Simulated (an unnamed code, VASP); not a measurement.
**One calculation of LiTlS2, two programs**

```
Li Tl S
1.0
     1.96721    1.13577    6.68655
    -1.96721    1.13577    6.68655
     0.00000   -2.27153    6.68655
Li Tl S
1 1 2
Direct
  0.00837 0.00837 0.00837
  0.48845 0.48845 0.48845
  0.36897 0.36897 0.36897
  0.88420 0.88420 0.88420
```

Change from the starting cell: biaxial_xy strain -3.1%.

Alike in both runs: task single point; functional PBE; k mesh 8 × 8 × 8; occupations fermi-dirac, width 0.02 eV; no spin polarisation.

```csv
,VASP,unnamed code
version,VASP 6.6.1,unnamed code
potentials or method,"VASP PAW PBE potentials, release 64 (Li_sv, Tl_d, S)","plane waves, PAW"
plane-wave cutoff (eV),520,420
valence electrons in the cell,28,28
```

```tsv
	VASP	unnamed code	unnamed code less VASP
rms of the force components (eV/Å)	0.071	0.079	+0.0081
```

Atom by atom the forces differ by 0.012 eV/Å (rms over components).

Spin-orbit coupling is off throughout. Noted on VASP's run: the cutoff is short for stress, so the pressure is rough.
